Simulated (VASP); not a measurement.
ZnSe, 2 atoms in the cell. The structure is cubic, space group F-43m (No. 216). Conventional cell: a = 5.665 Å, b = 5.665 Å, c = 5.665 Å, α = 90.00°, β = 90.00°, γ = 90.00°. Within 3.2 Å of Zn (site symmetry -43m) lie 4 Se at 2.45 Å. Se (site symmetry -43m) has 4 Zn at 2.45 Å within 3.2 Å. 

| Item | Value |
| --- | --- |
| Program | VASP 6.6.1 |
| Task | single point |
| Functional | LDA |
| Potentials or basis | VASP PAW LDA potentials, release 64 (Zn, Se) |
| Cutoff | 500 eV |
| k mesh | 4 × 4 × 4 |
| Occupations | gaussian, width 0.01 eV |
| Spin | no spin polarisation |
| Dipole correction | no |
| Further INCAR settings | ALGO = Normal; EDIFF = 1e-06; NBANDS = 16 |

Potentials or basis: VASP PAW LDA potentials, release 64 (Zn, Se).

Run with:

```bash
$ cat potpaw_LDA.64/Zn/POTCAR potpaw_LDA.64/Se/POTCAR > POTCAR
$ mpirun -np 1 vasp_std > vasp.out
```

Hardware: 1 thread of Intel Xeon 8481C, with other jobs on the host.

Question: How long does it take, and how much memory?

Answer: Run time: 7.4 s on 1 thread of Intel Xeon 8481C, with other jobs on the host, peak memory 0.14 GiB. Counts: scf iterations 12, k points 8.
